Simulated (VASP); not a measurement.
Write the native input for VASP 6.6.1 that does the following.

| Item | Value |
| --- | --- |
| Task | single point |
| Functional | PBE |
| Dispersion | D3(BJ) |
| Potentials or basis | VASP PAW PBE potentials, release 64 (Ga_d, Sb) |
| Cutoff | 400 eV |
| k mesh | 6 × 6 × 1 |
| Occupations | gaussian, width 0.05 eV |
| Spin | no spin polarisation |
| Dipole correction | yes |
| Further INCAR settings | ALGO = Normal; EDIFF = 1e-06; NBANDS = 26; NELMDL = -8 |

The structure of GaSb lies in POSCAR:

```
GaSb
1.0
    4.3491655207      0.0000000000      0.0000000000
   -2.1745827604      3.7664878262      0.0000000000
    0.0000000000      0.0000000000     18.9102906451
Ga Sb
2 2
Direct
    0.3333333333      0.6666666667      0.2752546442
    1.0000000000      0.0000000000      0.5251262834
    0.6666666667      0.3333333333      0.2379656709
    0.6666666667      0.3333333333      0.4878373102
```

This cell differs from its parent crystal: layers slid over each other.

These files were run (other wordings do the same):

INCAR

```
SYSTEM = GaSb
  PREC = Accurate
  ENCUT = 400
  EDIFF = 1E-6
  ISMEAR = 0
  SIGMA = 0.05
  LREAL = .FALSE.
  LASPH = .TRUE.
  NELM = 120
  ALGO = Normal
  ISIF = 2
  LWAVE = .FALSE.
  LCHARG = .FALSE.
  LDIPOL = .TRUE.
  IDIPOL = 3
  DIPOL = 0.5 0.5 0.382
  GGA = PE
  IVDW = 12
  NBANDS = 26
  GGA_COMPAT = .FALSE.
  NELMDL = -8
```

KPOINTS

```
Automatic mesh
0
G
  6 6 1
  0 0 0
```

Potentials or basis: VASP PAW PBE potentials, release 64 (Ga_d, Sb).

Run with:

```bash
$ cat potpaw_PBE.64/Ga_d/POTCAR potpaw_PBE.64/Sb/POTCAR > POTCAR
$ mpirun -np 1 vasp_std > vasp.out
```

Results of the run:

The largest force is 0.129 eV/Å, the band gap on the k mesh is 0.43 eV (least direct gap 0.61 eV) and the dispersion energy per atom is -0.185 eV.

Caveat: the cell differs from its parent crystal (layers slid over each other); semilocal functionals underestimate gaps, and a narrow one can read as zero; spin-orbit coupling is left out, which moves the levels of the heavy elements.

Run time: 65 s on 1 thread of Intel Xeon 8481C, with other jobs on the host, peak memory 0.3 GiB.
